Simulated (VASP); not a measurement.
Input of a VASP 6.6.1 run:

Contents of INCAR:

```
  PREC = Accurate
  ENCUT = 500
  EDIFF = 1E-6
  ISMEAR = 0
  SIGMA = 0.2
  LREAL = False
  LASPH = True
  NELM = 120
  ALGO = Normal
  ISIF = 2
  LWAVE = False
  LCHARG = False
  GGA = PE
  NBANDS = 20
  GGA_COMPAT = False
```

The input KPOINTS:

```
regular mesh
0
Gamma
  7 7 3
```

The input POSCAR:

```
NaSr2
1.0
    4.1463054164      0.0000000000      0.0000000000
   -2.0731527082      3.5908058224      0.0000000000
    0.0000000000      0.0000000000      9.8943234356
Na Sr
1 2
Direct
    0.0000000000      0.0000000000      0.5000000000
    0.3333333333      0.6666666667      0.8246151498
    0.6666666667      0.3333333333      0.1753848502
```

Potentials or basis: VASP PAW PBE potentials, release 64 (Na_pv, Sr_sv).

The run is started by

```sh
$ cat potpaw_PBE.64/Na_pv/POTCAR potpaw_PBE.64/Sr_sv/POTCAR > POTCAR
$ mpirun -np 1 vasp_std > vasp.out
```

(1) Estimate the largest force.

(2) What does it give for the pressure?

(3) What does it give for the band gap on the k mesh?

Results:

(1) 0.004 eV/Å.

(2) 0.4 GPa.

(3) zero (an odd number of electrons rules out a gap without spin polarisation).

The PBE single point behind this (3 atoms in its input) took 38 s of wall time on one MPI rank of Intel Xeon 8481C. The host was shared with other jobs.
